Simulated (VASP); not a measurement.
# GaN in VASP: settings compared

The runs below take GaN through single point, with PBE+D3(BJ), RPBE.

Everything below comes from runs of VASP 6.6.1. Logs are shortened: lines on timing, memory, paths and dates and some standing lists are left out, and cuts for length are marked.

**1. The cell of the first run**

The cell holds a slab with vacuum, 72 atoms: a = 9.567 Å, b = 10.370 Å, c = 21.944 Å, α = 90.00°, β = 90.00°, γ = 90.00°.

**2. Single point, PBE+D3(BJ)**

File INCAR:

```
PREC = Accurate ; ENCUT = 520
EDIFF = 1E-6 ; ISMEAR = 0
SIGMA = 0.03 ; LREAL = Auto
LASPH = T ; NELM = 120
ALGO = Normal ; ISIF = 2
LWAVE = F ; LCHARG = F
LDIPOL = T ; IDIPOL = 3
DIPOL = 0.5 0.5 0.261 ; GGA = PE
IVDW = 12 ; NBANDS = 366
GGA_COMPAT = F ; NELMDL = -8
```

File KPOINTS:

```
Automatic mesh
0
Gamma
  1 1 1
```

File POSCAR:

```
GaN
1.0
    9.5670000000      0.0000000000      0.0000000000
    0.0000000000     10.3700000000      0.0000000000
    0.0000000000      0.0000000000     21.9440950296
Ga N
36 36
Direct
    0.1666666700      0.0000000000      0.1139258600
    0.0000000000      0.2500000000      0.1558772400
    0.0000020800      0.0062096500      0.2415676000
    0.1666682800      0.2570500500      0.2812766700
    0.1666769900      0.0041944600      0.3711771700
    0.0000083200      0.2710041100      0.3973162500
    0.1666666700      0.5000000000      0.1139258600
    0.0000000000      0.7500000000      0.1558772400
    0.0000050500      0.5062103500      0.2415629700
    0.1666629900      0.7570261100      0.2812818000
    0.1666563700      0.5041975400      0.3711939300
   -0.0000058200      0.7710942600      0.3973355800
    0.5000000000      0.0000000000      0.1139258600
    0.3333333300      0.2500000000      0.1558772400
    0.3333362100      0.0062093400      0.2415680900
    0.5000031000      0.2570341000      0.2812759700
    0.5000143500      0.0042007300      0.3711919300
    0.3333378900      0.2710411200      0.3973158500
    0.5000000000      0.5000000000      0.1139258600
    0.3333333300      0.7500000000      0.1558772400
    0.3333346700      0.5062144700      0.2415636400
    0.5000014700      0.7570449700      0.2812751100
    0.4999987500      0.5041952400      0.3711765600
    0.3333376000      0.7710542600      0.3973232000
    0.8333333300      0.0000000000      0.1139258600
    0.6666666700      0.2500000000      0.1558772400
    0.6666724600      0.0062096900      0.2415683400
    0.8333347800      0.2570426800      0.2812762500
    0.8333220600      0.0041984200      0.3711855900
    0.6666753300      0.2710839100      0.3973208400
    0.8333333300      0.5000000000      0.1139258600
    0.6666666700      0.7500000000      0.1558772400
    0.6666735700      0.5062148400      0.2415614400
    0.8333388600      0.7570345200      0.2812790400
    0.8333570300      0.5041925700      0.3711823400
    0.6666670100      0.7710162700      0.3973224600
    0.1666666700      0.1885000000      0.1139258600
    0.0000000000      0.4385000000      0.1558772400
    0.0000022600      0.1933114000      0.2426857000
    0.1666707700      0.4445952700      0.2822241900
    0.1666783300      0.1918399000      0.3686484100
    0.0000059300      0.4451968400      0.4085408100
    0.1666666700      0.6885000000      0.1139258600
    0.0000000000      0.9385000000      0.1558772400
    0.0000001000      0.6933106800      0.2426833900
    0.1666680900      0.9445738300      0.2822207300
    0.1666500800      0.6918598700      0.3686715200
    0.0000031200      0.9452982700      0.4085588800
    0.5000000000      0.1885000000      0.1139258600
    0.3333333300      0.4385000000      0.1558772400
    0.3333340900      0.1933123800      0.2426851700
    0.5000069200      0.4445815200      0.2822164200
    0.5000158500      0.1918594800      0.3686607800
    0.3333356600      0.4452342300      0.4085326700
    0.5000000000      0.6885000000      0.1139258600
    0.3333333300      0.9385000000      0.1558772400
    0.3333324500      0.6933128900      0.2426851400
    0.5000052500      0.9445877000      0.2822205100
    0.4999907200      0.6918450200      0.3686541200
    0.3333456500      0.9452513100      0.4085453200
    0.8333333300      0.1885000000      0.1139258600
    0.6666666700      0.4385000000      0.1558772400
    0.6666705700      0.1933134100      0.2426822800
    0.8333361000      0.4445891800      0.2822203800
    0.8333195600      0.1918519300      0.3686543100
    0.6666746700      0.4452772600      0.4085421900
    0.8333333300      0.6885000000      0.1139258600
    0.6666666700      0.9385000000      0.1558772400
    0.6666682300      0.6933112000      0.2426850600
    0.8333393800      0.9445802700      0.2822199700
    0.8333543000      0.6918475400      0.3686635000
    0.6666706800      0.9452123100      0.4085393600
```

Potentials or basis: VASP PAW PBE potentials, release 64 (Ga_d, N).

Started as:

```console
$ cat potpaw_PBE.64/Ga_d/POTCAR potpaw_PBE.64/N/POTCAR > POTCAR
$ mpirun -np 1 vasp_gam > vasp.out
```

OUTCAR:

```text
PREC = Accurate
   ENCUT = 520
   EDIFF = 1E-6
   ISMEAR = 0
   LREAL = Auto
   LASPH = T
   NELM = 120
   ISIF = 2
   GGA = PE
   IVDW = 12
   NELMDL = -8
 IVDW          = 12

 ion  position               nearest neighbor table
   1  0.167  0.000  0.114-  56 1.95  44 1.95  37 1.95
   2  0.000  0.250  0.156-  37 1.95  61 1.95  38 1.95  39 1.99
   3  0.000  0.006  0.242-  70 1.94  46 1.94  39 1.94  44 2.01
   4  0.167  0.257  0.281-  51 1.92  39 1.92  40 1.94  41 2.03
   5  0.167  0.004  0.371-  60 1.89  48 1.89  41 1.95  46 2.05
   6  0.000  0.271  0.397-  42 1.82  41 1.90  65 1.90
   7  0.167  0.500  0.114-  50 1.95  38 1.95  43 1.95
   8  0.000  0.750  0.156-  43 1.95  67 1.95  44 1.95  45 1.99
   9  0.000  0.506  0.242-  40 1.94  64 1.94  45 1.94  38 2.01
  10  0.167  0.757  0.281-  45 1.92  57 1.92  46 1.94  47 2.03
  11  0.167  0.504  0.371-  42 1.89  54 1.89  47 1.95  40 2.05
  12  1.000  0.771  0.397-  48 1.82  71 1.90  47 1.90
  13  0.500  0.000  0.114-  56 1.95  68 1.95  49 1.95
  14  0.333  0.250  0.156-  37 1.95  49 1.95  50 1.95  51 1.99
  15  0.333  0.006  0.242-  58 1.94  46 1.94  51 1.94  56 2.01
  16  0.500  0.257  0.281-  51 1.92  63 1.92  52 1.94  53 2.03
  17  0.500  0.004  0.371-  72 1.89  60 1.89  53 1.95  58 2.05
[... 41 lines left out ...]
  59  0.500  0.692  0.369-  24 1.90  36 1.90  23 1.95  22 2.03
  60  0.333  0.945  0.409-  24 1.82  17 1.89   5 1.89
  61  0.833  0.188  0.114-  26 1.95   2 1.95  25 1.95
  62  0.667  0.438  0.156-  31 1.95  19 1.95  26 1.95  33 2.01
  63  0.667  0.193  0.243-  16 1.92  28 1.92  27 1.94  26 1.99
  64  0.833  0.445  0.282-  33 1.94   9 1.94  28 1.94  35 2.05
  65  0.833  0.192  0.369-   6 1.90  30 1.90  29 1.95  28 2.03
  66  0.667  0.445  0.409-  30 1.82  35 1.89  23 1.89
  67  0.833  0.688  0.114-  32 1.95   8 1.95  31 1.95
  68  0.667  0.938  0.156-  25 1.95  13 1.95  32 1.95  27 2.01
  69  0.667  0.693  0.243-  22 1.92  34 1.92  33 1.94  32 1.99
  70  0.833  0.945  0.282-   3 1.94  27 1.94  34 1.94  29 2.05
  71  0.833  0.692  0.369-  36 1.90  12 1.90  35 1.95  34 2.03
  72  0.667  0.945  0.409-  36 1.82  17 1.89  29 1.89

  LATTYP: Found a simple orthorhombic cell.
 ALAT       =     9.5670000000
 B/A-ratio  =     1.0839343577
 C/A-ratio  =     2.2937279220

  Lattice vectors:

 A1 = (   9.5670000000,   0.0000000000,   0.0000000000)
 A2 = (   0.0000000000,  10.3700000000,   0.0000000000)
 A3 = (   0.0000000000,   0.0000000000,  21.9440950296)

Analysis of symmetry for initial positions (statically):
=====================================================================
 Subroutine PRICEL returns:
 Original cell was already a primitive cell.

 Routine SETGRP: Setting up the symmetry group for a
 simple orthorhombic supercell.

 Subroutine GETGRP returns: Found  1 space group operations
 (whereof  1 operations were pure point group operations)
 out of a pool of  8 trial point group operations.

The static configuration has the point symmetry C_1 .

Analysis of symmetry for dynamics (positions and initial velocities):
=====================================================================
 Subroutine PRICEL returns:
 Original cell was already a primitive cell.

 Routine SETGRP: Setting up the symmetry group for a
 simple orthorhombic supercell.

 Subroutine GETGRP returns: Found  1 space group operations
 (whereof  1 operations were pure point group operations)
 out of a pool of  8 trial point group operations.

The dynamic configuration has the point symmetry C_1 .

 Subroutine INISYM returns: Found  1 space group operations
 (whereof  1 operations are pure point group operations),
 and found     1 'primitive' translations
[... 175 lines left out ...]
     0.104525975  0.000000000  0.000000000     1.000000000  0.000000000  0.000000000
     0.000000000  0.096432015  0.000000000     0.000000000  1.000000000  0.000000000
     0.000000000  0.000000000  0.045570346     0.000000000  0.000000000  1.000000000

  Length of vectors
     0.104525975  0.096432015  0.045570346

  Shift w.r.t. Gamma in fractional coordinates (k-lattice)
     0.000000000  0.000000000  0.000000000

 Subroutine IBZKPT returns following result:
 ===========================================

 Found      1 irreducible k-points:

 Following reciprocal coordinates:
            Coordinates               Weight
  0.000000  0.000000  0.000000      1.000000
   k-points           NKPTS =      1   k-points in BZ     NKDIM =      1   number of bands    NBANDS=    366
   number of dos      NEDOS =    301   number of ions     NIONS =     72
   total plane-waves  NPLWV = 967680
   dimension x,y,z NGX =    72 NGY =   80 NGZ =  168
   dimension x,y,z NGXF=   144 NGYF=  160 NGZF=  336
   ions per type =              36  36
   NGX,Y,Z   is equivalent  to a cutoff of  12.51, 12.83, 12.73 a.u.
   NGXF,Y,Z  is equivalent  to a cutoff of  25.02, 25.65, 25.45 a.u.
 SYSTEM =  unknown system
   PREC   = accura    normal or accurate (medium, high low for compatibility)
   ISTART =      0    job   : 0-new  1-cont  2-samecut
   ICHARG =      2    charge: 1-file 2-atom 10-const
   ISPIN  =      1    spin polarized calculation?
   LNONCOLLINEAR =      F non collinear calculations
   LSORBIT =      F    spin-orbit coupling
   LASPH  =      T    aspherical Exc in radial PAW
   ENCUT  =  520.0 eV  38.22 Ry    6.18 a.u.  17.79 19.28 40.80*2*pi/ulx,y,z
   NELM   =    120;   NELMIN=  2; NELMDL= -8     # of ELM steps
   EDIFF  = 0.1E-05   stopping-criterion for ELM
   LREAL  =      T    real-space projection
   EDIFFG = 0.1E-04   stopping-criterion for IOM
   NSW    =      0    number of steps for IOM
   IBRION =     -1    ionic relax: 0-MD 1-quasi-New 2-CG
   NFREE  =      0    steps in history (QN), initial steepest desc. (CG)
   ISIF   =      2    stress and relaxation
   ISYM   =      2    0-nonsym 1-usesym 2-fastsym
   POTIM  = 0.5000    time-step for ionic-motion
   TEBEG  =    0.0;   TEEND  =   0.0 temperature during run
   PSTRESS=    0.0 pullay stress
   NELECT =     648.0000    total number of electrons
   NUPDOWN=      -1.0000    fix difference up-down
   EMIN   =  10.00;   EMAX   =-10.00  energy-range for DOS
   EFERMI =   0.00;   METHOD = LEGACY
   ISMEAR =     0;   SIGMA  =   0.03  broadening in eV -4-tet -1-fermi 0-gaus
   EFERMI_NEDOS =   21; number of points for ismear=-14 and -15
   IALGO  =     38    algorithm
   IMIX   =      4    mixing-type and parameters
     AMIX     =   0.40;   BMIX     =  1.00
     AMIX_MAG =   1.60;   BMIX_MAG =  1.00
  volume/ion in A,a.u.               =      30.24       204.05
  Fermi-wavevector in a.u.,A,eV,Ry     =   1.093056  2.065576 16.255853  1.194772
  Thomas-Fermi vector in A             =   2.229334
   LORBIT       =      0    0 simple, 1 ext, 2 COOP (PROOUT), +10 PAW based schemes
   GGA     = PE    functional components
   LHFCALC =     F    Hartree Fock is set to
   AEXX    =    0.0000 exact exchange contribution
   IVDW    =    12    specifies the selected vdW correction
   LEPSILON=     F    determine dielectric tensor
   LRPA    =     F    only Hartree local field effects (RPA)
 non-spin polarized calculation
 Gauss-broadening in eV      SIGMA  =   0.03
  energy-cutoff  :      520.00
  volume of cell :     2177.07
 maximum number of plane-waves:     29305
 NGX is ok and might be reduce to    70
   NGX = 35   NGY = 39   NGZ = 81

 number of electron     647.9999993 magnetization

 dipolmoment           0.000000      0.000000      0.083675 electrons x Angstroem

 Free energy of the ion-electron system (eV)
  ---------------------------------------------------
  ext. energy  EPLUGINS =         0.00000000
  ---------------------------------------------------
  free energy    TOTEN  =      -413.23872809 eV

  energy without entropy =     -413.23872809  energy(sigma->0) =     -413.23872809

 E-fermi :  -0.7891     XC(G=0):  -5.1034

 val. band max:       -0.9935405138   @ k =   0.0000   0.0000   0.0000
 cond. band min:      -0.3061270450   @ k =   0.0000   0.0000   0.0000
 fundamental gap:      0.6874134689
 Fermi energy:        -0.7891235084

 k-point     1 :       0.0000    0.0000    0.0000
  band No.  band energies     occupation
      1     -17.3834      2.00000
      2     -17.1109      2.00000
      3     -16.9897      2.00000
      4     -16.9525      2.00000
      5     -16.9525      2.00000
      6     -16.8638      2.00000
[... 328 lines left out ...]
    335       1.9418      0.00000
    336       1.9419      0.00000
 [bands above 336 left out]

------------------------ aborting loop because EDIFF is reached ----------------------------------------

 vacuum level on the upper side and lower side of the slab       (xc-potential included)        -0.017        -0.159

 Edisp (eV)  -13.60630

 E8    (eV) :    -5.6958

  FORCE on cell =-STRESS in cart. coord.  units (eV):
  Direction    XX          YY          ZZ          XY          YZ          ZX
  --------------------------------------------------------------------------------------
  -------------------------------------------------------------------------------------
  Total      25.50669    -3.12540   -10.94876    -0.00075    -7.06273    -0.00484
  in kB      18.77122    -2.30008    -8.05756    -0.00055    -5.19770    -0.00356
  external pressure =        2.80 kB  Pullay stress =        0.00 kB

 VOLUME and BASIS-vectors are now :
 -----------------------------------------------------------------------------
  energy-cutoff  :      520.00
  volume of cell :     2177.07
      direct lattice vectors                 reciprocal lattice vectors
     9.567000000  0.000000000  0.000000000     0.104525975  0.000000000  0.000000000
     0.000000000 10.370000000  0.000000000     0.000000000  0.096432015  0.000000000
     0.000000000  0.000000000 21.944095030     0.000000000  0.000000000  0.045570346

 POSITION                                       TOTAL-FORCE (eV/Angst)
 -----------------------------------------------------------------------------------
      1.59450      0.00000      2.50000         0.000003      1.904296      1.547888
      0.00000      2.59250      3.42058        -0.000018     -0.976647     -1.234947
      0.00002      0.06439      5.30098         0.000358      0.003418      0.005803
      1.59452      2.66561      6.17236         0.000209      0.002816     -0.006219
      1.59460      0.04350      8.14515         0.000393     -0.008453      0.030593
      0.00008      2.81031      8.71875        -0.000616      0.031942      0.011677
[... 64 lines left out ...]
      7.97270      7.17446      8.08999         0.000079     -0.005154      0.007211
      6.37804      9.80185      8.96503         0.000204     -0.018378     -0.016850
 -----------------------------------------------------------------------------------
    total drift:                               -0.000363     -0.016861     -0.008825

  FREE ENERGIE OF THE ION-ELECTRON SYSTEM (eV)
  ---------------------------------------------------
  free  energy   TOTEN  =      -426.8450266458 eV

  energy  without entropy=     -426.8450266458  energy(sigma->0) =     -426.84502665

 vacuum level on the upper side and lower side of the slab         4.062         3.916
```

Run time: 86 min. Hardware: 1 thread of Intel Xeon 8259CL, shared host; peak memory 1.6 GiB.

What came out:

* Free energy: -426.8450 eV
* Largest force: 2.454 eV/Å
* Band gap on the k mesh: 0.69 eV
* Dispersion energy per atom: -0.189 eV

Forces on the atoms (eV/Å):
```
Ga   0.000  1.904  1.548
Ga   0.000 -0.977 -1.235
Ga   0.000  0.003  0.006
Ga   0.000  0.003 -0.006
Ga   0.000 -0.008  0.031
Ga  -0.001  0.032  0.012
Ga   0.000  1.904  1.548
Ga   0.000 -0.976 -1.235
Ga   0.000  0.003  0.007
Ga   0.000  0.003 -0.005
Ga   0.001 -0.008  0.029
Ga   0.000  0.029  0.010
Ga   0.000  1.904  1.548
Ga   0.000 -0.977 -1.235
Ga   0.000  0.003  0.006
Ga   0.000  0.004 -0.005
Ga   0.000 -0.008  0.028
Ga   0.000  0.030  0.011
Ga   0.000  1.904  1.548
Ga   0.000 -0.976 -1.235
Ga   0.000  0.003  0.007
Ga   0.000  0.003 -0.005
Ga   0.000 -0.008  0.029
Ga  -0.001  0.030  0.011
Ga   0.000  1.904  1.548
Ga   0.000 -0.977 -1.235
Ga   0.000  0.004  0.006
Ga   0.000  0.003 -0.006
Ga   0.001 -0.008  0.029
Ga  -0.001  0.028  0.011
Ga   0.000  1.904  1.548
Ga   0.000 -0.976 -1.235
Ga  -0.001  0.003  0.007
Ga   0.000  0.003 -0.005
Ga   0.000 -0.008  0.030
Ga   0.000  0.031  0.011
N    0.000 -0.616  0.418
N    0.000 -0.313 -0.753
N    0.000 -0.002  0.005
N    0.000 -0.001 -0.015
N    0.001 -0.006  0.008
N   -0.001 -0.018 -0.017
N    0.000 -0.616  0.417
N    0.000 -0.313 -0.752
N    0.000 -0.002  0.005
N    0.000 -0.001 -0.014
N    0.001 -0.006  0.007
N    0.000 -0.021 -0.018
N    0.000 -0.616  0.417
N    0.000 -0.313 -0.753
N    0.000 -0.002  0.005
N    0.000 -0.001 -0.015
N    0.000 -0.007  0.007
N    0.000 -0.019 -0.016
N    0.000 -0.616  0.418
N    0.000 -0.313 -0.752
N    0.000 -0.002  0.005
N    0.000 -0.001 -0.014
N    0.000 -0.006  0.007
N   -0.001 -0.019 -0.018
N    0.000 -0.616  0.417
N    0.000 -0.313 -0.753
N    0.000 -0.002  0.005
N    0.000 -0.001 -0.015
N    0.000 -0.007  0.008
N    0.000 -0.019 -0.017
N    0.000 -0.616  0.418
N    0.000 -0.313 -0.752
N    0.000 -0.001  0.005
N    0.000 -0.001 -0.013
N    0.000 -0.005  0.007
N    0.000 -0.018 -0.017
```

Levels at points of the mesh, in eV from the valence-band top:
```tsv
k point	band 320	band 321	band 322	band 323	band 324	band 325	band 326	band 327	band 328	band 329
(0.00, 0.00, 0.00)	-0.35	-0.26	-0.26	-0.26	0.00	0.69	1.45	1.79	1.79	1.85
```

Caveat: the k points lie up to 0.66 Å⁻¹ apart.

(Continued in part 2 of 3.)
